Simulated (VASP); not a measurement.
# FeBrO (Pmmn) in VASP: single point with PBEsol

Aim: the single point of FeBrO with PBEsol.

Program: VASP 6.6.1. These are calculated values, not measurements. Logs are shortened: lines on timing, memory, paths and dates and some standing lists are left out, and cuts for length are marked.

### Step 1. The cell of the first run

Symmetry: Pmmn, No. 59, orthorhombic system. The conventional cell has a = 3.392 Å, b = 3.883 Å, c = 8.132 Å, α = 90.00°, β = 90.00°, γ = 90.00°. Fe (site symmetry mm2) has 4 O at 2.02 to 2.16 Å and 2 Br at 2.43 Å within 2.7 Å. Br (site symmetry mm2) has 2 Fe at 2.43 Å and 1 O at 3.08 Å within 3.2 Å. Within 2.7 Å of O (site symmetry mm2) lie 4 Fe at 2.02 to 2.16 Å and 4 O at 2.69 Å.

### Step 2. Single point, PBEsol

File POSCAR:

```
FeBrO
1.0
    3.8828142700      0.0000000000      0.0000000000
    0.0000000000      8.1323382300      0.0000000000
    0.0000000000      0.0000000000      3.3918128100
Fe Br O
2 2 2
Direct
    0.2500000000      0.1156800000      0.7500000000
    0.7500000000      0.8843200000      0.2500000000
    0.2500000000      0.3300300000      0.2500000000
    0.7500000000      0.6699700000      0.7500000000
    0.2500000000      0.9516800000      0.2500000000
    0.7500000000      0.0483200000      0.7500000000
```

File INCAR.step1:

```
PREC = Accurate
ENCUT = 520
EDIFF = 1E-6
ISMEAR = -1
SIGMA = 0.1
LREAL = F
LASPH = T
NELM = 60
ALGO = Normal
ISIF = 2
LWAVE = F
LCHARG = T
LMAXMIX = 4
GGA = PS
NBANDS = 30
```

File KPOINTS.step1:

```
regular mesh
0
Gamma
  9 4 10
```

File INCAR.step2:

```
PREC = Accurate
ENCUT = 520
EDIFF = 1E-6
ISMEAR = -5
SIGMA = 0.1
LREAL = F
LASPH = T
NELM = 60
ALGO = Normal
ISIF = 2
LWAVE = F
LCHARG = F
LMAXMIX = 4
GGA = PS
LORBIT = 11
NEDOS = 1001
ICHARG = 11
```

File KPOINTS.step2:

```
regular mesh
0
Gamma
  14 6 15
```

Potentials or basis: VASP PAW PBE potentials, release 64 (Fe, Br, O).

The run is started by

```console
cat potpaw_PBE.64/Fe/POTCAR potpaw_PBE.64/Br/POTCAR potpaw_PBE.64/O/POTCAR > POTCAR
cp INCAR.step1 INCAR
cp KPOINTS.step1 KPOINTS
mpirun -np 1 vasp_std > vasp.out
cp INCAR.step2 INCAR
cp KPOINTS.step2 KPOINTS
mpirun -np 1 vasp_std > vasp.out
```

OUTCAR:

```text
PREC = Accurate
   ENCUT = 520
   EDIFF = 1E-6
   ISMEAR = -5
   LREAL = F
   LASPH = T
   NELM = 60
   ISIF = 2
   GGA = PS
   LORBIT = 11
   ICHARG = 11

 ion  position               nearest neighbor table
   1  0.250  0.116  0.750-   6 2.02   6 2.02   5 2.16   5 2.16   3 2.43   3 2.43
   2  0.750  0.884  0.250-   5 2.02   5 2.02   6 2.16   6 2.16   4 2.43   4 2.43
   3  0.250  0.330  0.250-   1 2.43   1 2.43
   4  0.750  0.670  0.750-   2 2.43   2 2.43
   5  0.250  0.952  0.250-   2 2.02   2 2.02   1 2.16   1 2.16
   6  0.750  0.048  0.750-   1 2.02   1 2.02   2 2.16   2 2.16

  LATTYP: Found a simple orthorhombic cell.
 ALAT       =     3.3918128100
 B/A-ratio  =     1.1447607776
 C/A-ratio  =     2.3976376898

  Lattice vectors:

 A1 = (   0.0000000000,   0.0000000000,   3.3918128100)
 A2 = (   3.8828142700,   0.0000000000,   0.0000000000)
 A3 = (   0.0000000000,   8.1323382300,   0.0000000000)

Analysis of symmetry for initial positions (statically):
=====================================================================
 Subroutine PRICEL returns:
 Original cell was already a primitive cell.

 Routine SETGRP: Setting up the symmetry group for a
 simple orthorhombic supercell.

 Subroutine GETGRP returns: Found  8 space group operations
 (whereof  2 operations were pure point group operations)
 out of a pool of  8 trial point group operations.

The static configuration has the point symmetry S_2 .
 The point group associated with its full space group is D_2h.

Analysis of symmetry for dynamics (positions and initial velocities):
=====================================================================
 Subroutine PRICEL returns:
 Original cell was already a primitive cell.

 Routine SETGRP: Setting up the symmetry group for a
 simple orthorhombic supercell.

 Subroutine GETGRP returns: Found  8 space group operations
 (whereof  2 operations were pure point group operations)
 out of a pool of  8 trial point group operations.

The dynamic configuration has the point symmetry S_2 .
 The point group associated with its full space group is D_2h.

 Subroutine INISYM returns: Found  8 space group operations
 (whereof  2 operations are pure point group operations),
 and found     1 'primitive' translations

----------------------------------------------------------------------------------------

                                     Primitive cell

  volume of cell :     107.1011

  direct lattice vectors                    reciprocal lattice vectors
     3.882814270  0.000000000  0.000000000     0.257545154  0.000000000  0.000000000
     0.000000000  8.132338230  0.000000000     0.000000000  0.122965864  0.000000000
     0.000000000  0.000000000  3.391812810     0.000000000  0.000000000  0.294827591

  length of vectors
     3.882814270  8.132338230  3.391812810     0.257545154  0.122965864  0.294827591

  position of ions in fractional coordinates (direct lattice)
     0.250000000  0.115680000  0.750000000
     0.750000000  0.884320000  0.250000000
     0.250000000  0.330030000  0.250000000
     0.750000000  0.669970000  0.750000000
     0.250000000  0.951680000  0.250000000
     0.750000000  0.048320000  0.750000000

  ion indices of the primitive-cell ions
   primitive index   ion index
                 1           1
                 2           2
                 3           3
                 4           4
                 5           5
                 6           6

----------------------------------------------------------------------------------------

 KPOINTS: regular mesh

Automatic generation of k-mesh.
 Grid dimensions read from file:
 generate k-points for:   14    6   15

 Generating k-lattice:

  Cartesian coordinates                     Fractional coordinates (reciprocal lattice)
     0.018396082  0.000000000  0.000000000     0.071428571  0.000000000  0.000000000
     0.000000000  0.020494311  0.000000000     0.000000000  0.166666667  0.000000000
     0.000000000  0.000000000  0.019655173     0.000000000  0.000000000  0.066666667

  Length of vectors
     0.018396082  0.020494311  0.019655173

  Shift w.r.t. Gamma in fractional coordinates (k-lattice)
     0.000000000  0.000000000  0.000000000

 TETIRR: Found   3780 inequivalent tetrahedra from     7560

 Subroutine IBZKPT returns following result:
 ===========================================

 Found    256 irreducible k-points:

 Following reciprocal coordinates:
            Coordinates               Weight
  0.000000  0.000000  0.000000      1.000000
  0.071429  0.000000  0.000000      2.000000
  0.142857  0.000000  0.000000      2.000000
  0.214286  0.000000  0.000000      2.000000
  0.285714  0.000000  0.000000      2.000000
  0.357143  0.000000  0.000000      2.000000
[... 16 lines left out ...]
  0.428571  0.333333  0.000000      4.000000
  0.500000  0.333333  0.000000      2.000000
 [... further k-points ...]
   k-points           NKPTS =    256   k-points in BZ     NKDIM =    256   number of bands    NBANDS=     25
   number of dos      NEDOS =   1001   number of ions     NIONS =      6
   total plane-waves  NPLWV =  50400
   dimension x,y,z NGX =    30 NGY =   60 NGZ =   28
   dimension x,y,z NGXF=    60 NGYF=  120 NGZF=   56
   ions per type =               2   2   2
   NGX,Y,Z   is equivalent  to a cutoff of  12.84, 12.27, 13.72 a.u.
   NGXF,Y,Z  is equivalent  to a cutoff of  25.69, 24.53, 27.45 a.u.
 SYSTEM =  unknown system
   PREC   = accura    normal or accurate (medium, high low for compatibility)
   ISTART =      0    job   : 0-new  1-cont  2-samecut
   ICHARG =     11    charge: 1-file 2-atom 10-const
   ISPIN  =      1    spin polarized calculation?
   LNONCOLLINEAR =      F non collinear calculations
   LSORBIT =      F    spin-orbit coupling
   LASPH  =      T    aspherical Exc in radial PAW
   ENCUT  =  520.0 eV  38.22 Ry    6.18 a.u.   7.22 15.12  6.31*2*pi/ulx,y,z
   NELM   =     60;   NELMIN=  2; NELMDL=  0     # of ELM steps
   EDIFF  = 0.1E-05   stopping-criterion for ELM
   LREAL  =      F    real-space projection
[... 7 lines left out ...]
   TEBEG  =    0.0;   TEEND  =   0.0 temperature during run
   PSTRESS=    0.0 pullay stress
   NELECT =      42.0000    total number of electrons
   NUPDOWN=      -1.0000    fix difference up-down
   EMIN   =  10.00;   EMAX   =-10.00  energy-range for DOS
   EFERMI =   0.00;   METHOD = LEGACY
   ISMEAR =    -5;   SIGMA  =   0.10  broadening in eV -4-tet -1-fermi 0-gaus
   EFERMI_NEDOS =   21; number of points for ismear=-14 and -15
   IALGO  =     38    algorithm
   IMIX   =      4    mixing-type and parameters
     AMIX     =   0.40;   BMIX     =  1.00
     AMIX_MAG =   1.60;   BMIX_MAG =  1.00
  volume/ion in A,a.u.               =      17.85       120.46
  Fermi-wavevector in a.u.,A,eV,Ry     =   1.198285  2.264429 19.536413  1.435886
  Thomas-Fermi vector in A             =   2.334177
   LORBIT       =     11    0 simple, 1 ext, 2 COOP (PROOUT), +10 PAW based schemes
   GGA     = PS    functional components
   LHFCALC =     F    Hartree Fock is set to
   AEXX    =    0.0000 exact exchange contribution
   IVDW    =     0    specifies the selected vdW correction
   LEPSILON=     F    determine dielectric tensor
   LRPA    =     F    only Hartree local field effects (RPA)
 non-spin polarized calculation
 Fermi weights with tetrahedron method with Bloechl corrections
  energy-cutoff  :      520.00
  volume of cell :      107.10
 maximum number of plane-waves:      2922
 NGX is ok and might be reduce to    30

 number of electron      41.9999992 magnetization

 Free energy of the ion-electron system (eV)
  ---------------------------------------------------
  ext. energy  EPLUGINS =         0.00000000
  ---------------------------------------------------
  free energy    TOTEN  =       -35.00432107 eV

  energy without entropy =      -35.00432107  energy(sigma->0) =      -35.00432107

 E-fermi :   1.9260     XC(G=0):  -9.8116

 val. band max:        1.9395974250   @ k =   0.3571   0.5000   0.2000
 cond. band min:       1.9208232647   @ k =   0.5000   0.5000   0.0667
 fundamental gap:     -0.0187741603
 Fermi energy:         1.9259982771

 k-point     1 :       0.0000    0.0000    0.0000
  band No.  band energies     occupation
      1     -16.7268      2.00000
      2     -15.4133      2.00000
      3     -13.4324      2.00000
      4     -13.2078      2.00000
      5      -3.6200      2.00000
      6      -3.2316      2.00000
[... 17 lines left out ...]
     24       3.1192      0.00000
     25       3.2253      0.00000

 k-point     2 :       0.0714    0.0000    0.0000
  band No.  band energies     occupation
      1     -16.7060      2.00000
      2     -15.4225      2.00000
      3     -13.4233      2.00000
      4     -13.2043      2.00000
      5      -3.7037      2.00000
      6      -3.1468      2.00000
[... 17 lines left out ...]
     24       3.1972      0.00000
     25       3.2468      0.00000

 k-point     3 :       0.1429    0.0000    0.0000
  band No.  band energies     occupation
      1     -16.6448      2.00000
      2     -15.4511      2.00000
      3     -13.3972      2.00000
      4     -13.1949      2.00000
      5      -3.8412      2.00000
      6      -3.0068      2.00000
[... 552 lines left out ...]
 k-point    23 :       0.4286    0.3333    0.0000
  band No.  band energies     occupation
      1     -16.1129      2.00000
      2     -15.8078      2.00000
      3     -13.2346      2.00000
      4     -13.1547      2.00000
      5      -3.7484      2.00000
      6      -3.1456      2.00000
[... 17 lines left out ...]
     24       3.3742      0.00000
     25       3.4428      0.00000

 k-point    24 :       0.5000    0.3333    0.0000
  band No.  band energies     occupation
      1     -15.9548      2.00000
      2     -15.9548      2.00000
      3     -13.1879      2.00000
      4     -13.1879      2.00000
      5      -3.4779      2.00000
      6      -3.4779      2.00000
[... 17 lines left out ...]
     24       3.3056      0.00000
     25       3.4185      0.00000

 [... further k-points ...]

------------------------ aborting loop because EDIFF is reached ----------------------------------------

  FORCE on cell =-STRESS in cart. coord.  units (eV):
  Direction    XX          YY          ZZ          XY          YZ          ZX
  --------------------------------------------------------------------------------------
  -------------------------------------------------------------------------------------
  Total      -11.8628489     -9.3887185    -10.2062937      0.0000000      0.0000000      0.0000000
  in kB     -177.4621165   -140.4503975   -152.6809029      0.0000000      0.0000000      0.0000000
  external PRESSURE =    -156.8644723 kB  Pullay stress =       0.0000000 kB

 VOLUME and BASIS-vectors are now :
 -----------------------------------------------------------------------------
  energy-cutoff  :      520.00
  volume of cell :      107.10
      direct lattice vectors                 reciprocal lattice vectors
     3.882814270  0.000000000  0.000000000     0.257545154  0.000000000  0.000000000
     0.000000000  8.132338230  0.000000000     0.000000000  0.122965864  0.000000000
     0.000000000  0.000000000  3.391812810     0.000000000  0.000000000  0.294827591

 POSITION                                       TOTAL-FORCE (eV/Angst)
 -----------------------------------------------------------------------------------
      0.97070      0.94075      2.54386         0.000000     -1.236379      0.000000
      2.91211      7.19159      0.84795         0.000000      1.236379     -0.000000
      0.97070      2.68392      0.84795         0.000000     -1.305371     -0.000000
      2.91211      5.44842      2.54386         0.000000      1.305371      0.000000
      0.97070      7.73938      0.84795        -0.000000      0.532666      0.000000
      2.91211      0.39295      2.54386        -0.000000     -0.532666      0.000000
 -----------------------------------------------------------------------------------
    total drift:                                0.000000      0.000000     -0.000000

  FREE ENERGIE OF THE ION-ELECTRON SYSTEM (eV)
  ---------------------------------------------------
  free  energy   TOTEN  =       -35.0043210662 eV

  energy  without entropy=      -35.0043210662  energy(sigma->0) =      -35.00432107

 total charge

# of ion       s       p       d       tot
------------------------------------------
    1        0.327   0.412   6.173   6.912
    2        0.327   0.412   6.173   6.912
    3        1.611   3.160   0.029   4.800
    4        1.611   3.160   0.029   4.800
    5        1.562   3.291   0.000   4.854
    6        1.562   3.291   0.000   4.854
--------------------------------------------------
tot          7.001  13.727  12.403  33.130
```

Run time: 17 min. Hardware: 1 thread of Intel Xeon 8259CL, shared host; peak memory 0.72 GiB.

Results:

* Valence electrons inside the program's atomic spheres: Fe 6.91; Br 4.80; O 4.85

Levels at points of the mesh, in eV from the Fermi level:
| k point | band 18 | band 19 | band 20 | band 21 | band 22 | band 23 | band 24 | band 25 |
| --- | --- | --- | --- | --- | --- | --- | --- | --- |
| (0.00, 0.00, 0.00) | -0.65 | -0.43 | -0.38 | 0.43 | 0.53 | 0.59 | 1.19 | 1.30 |
| (0.50, 0.00, 0.00) | -0.69 | -0.06 | -0.06 | 0.00 | 0.00 | 1.47 | 1.48 | 1.49 |
| (0.00, 0.50, 0.00) | -0.65 | -0.42 | -0.38 | 0.29 | 0.42 | 0.66 | 1.11 | 1.31 |
| (0.50, 0.50, 0.00) | -0.70 | -0.08 | -0.08 | -0.06 | -0.06 | 1.35 | 1.35 | 1.49 |

Caveat: the PAW data sets were made with another functional, which shifts forces and pressure a little; the run has no spin polarisation; semilocal functionals often make such compounds metallic where correlation or magnetic order opens a gap, which also shifts bond lengths. Spin polarisation is off, so any magnetic state and its effect on volume and gap are missing.
